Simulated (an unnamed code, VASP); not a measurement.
# Two plane-wave programs on TiB

```
CELL_PARAMETERS angstrom
0.00000 2.10100 2.16403
2.10100 0.00000 2.16403
2.10100 2.10100 0.00000
ATOMIC_POSITIONS crystal
Ti 0.75000 0.75000 0.75000
B 0.00000 0.00000 0.00000
```

Change from the starting cell: strain +0.0300 x Voigt [0, 0, 1, 0, 0, 0], atoms carried along.

Alike in both runs: task single point; functional LDA; k mesh 20 × 20 × 20; occupations gaussian, width 0.15 eV; no spin polarisation.

|  | VASP | unnamed code |
| --- | --- | --- |
| version | VASP 6.6.1 | unnamed code |
| potentials or method | VASP PAW LDA potentials, release 64 (Ti_sv, B) | scalar-relativistic, plane waves, PAW |
| plane-wave cutoff (eV) | 520 | 420 |
| valence electrons in the cell | 15 | 15 |

|  | VASP | unnamed code | unnamed code less VASP |
| --- | --- | --- | --- |
| gap on the k mesh at the Fermi level (eV) | none | none | - |
| pressure (GPa) | 93.6 | 93.3 | -0.25 |
| traceless stress, the component that is largest in VASP (GPa) | 3.50 | 3.52 | +0.017 |

LDA's correlation is that of Perdew and Zunger in VASP and of Perdew and Wang (1992) in the unnamed code. A gap of «none» marks a metal or a gap that the smearing closes. Both programs put the cell under a high pressure, so it lies far from rest at this level.

Noted on VASP's run: the cell as given lies far from equilibrium.
